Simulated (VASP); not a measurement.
Here is a VASP 6.6.1 calculation.

The input POSCAR:

```
TlBr
1.0
    0.0000000000      3.3681146679      3.3339189912
    3.3681146679      0.0000000000      3.3339189912
    3.3681146679      3.3681146679      0.0000000000
Tl Br
1 1
Direct
    0.0000000000      0.0000000000      0.0000000000
    0.5000000000      0.5000000000      0.5000000000
```

INCAR.step1

```
SYSTEM = TlBr
  PREC = Accurate
  ENCUT = 520
  EDIFF = 1E-5
  ISMEAR = 0
  SIGMA = 0.01
  LREAL = .FALSE.
  LASPH = .TRUE.
  NELM = 100
  ALGO = Normal
  ISIF = 2
  LWAVE = .TRUE.
  LCHARG = .FALSE.
  NBANDS = 17
  GGA = PE
```

INCAR.step2

```
SYSTEM = TlBr
  PREC = Accurate
  ENCUT = 520
  EDIFF = 1E-6
  ISMEAR = 0
  SIGMA = 0.01
  LREAL = .FALSE.
  LASPH = .TRUE.
  NELM = 100
  ALGO = Normal
  ISIF = 2
  LWAVE = .FALSE.
  LCHARG = .FALSE.
  GGA = PE
  LHFCALC = .TRUE.
  HFSCREEN = 0.2079
  PRECFOCK = Normal
  NBANDS = 17
  ISTART = 1
```

The input KPOINTS:

```
Automatic mesh
0
G
  4 4 4
  0 0 0
```

Potentials or basis: VASP PAW PBE potentials, release 64 (Tl_d, Br).

Command:

```console
$ cat potpaw_PBE.64/Tl_d/POTCAR potpaw_PBE.64/Br/POTCAR > POTCAR
$ cp INCAR.step1 INCAR
$ mpirun -np 1 vasp_std > vasp.out
$ cp INCAR.step2 INCAR
$ mpirun -np 1 vasp_std > vasp.out
```

(1) Predict the pressure.

(2) Predict the band gap on the k mesh.

## Answers

(1) 0.3 GPa.

(2) 2.93 eV.

Caveat: the cell differs from its parent crystal (epitaxial xy strain +0.8%); the PAW data sets were made with another functional, which shifts forces and pressure a little; spin-orbit coupling is left out, which moves the levels of the heavy elements.

Timing: the HSE06 single point behind this (2 atoms in its input) needed 12 min of wall time on one MPI rank of AMD EPYC 9R45 (Zen 5). The host was shared with other jobs.
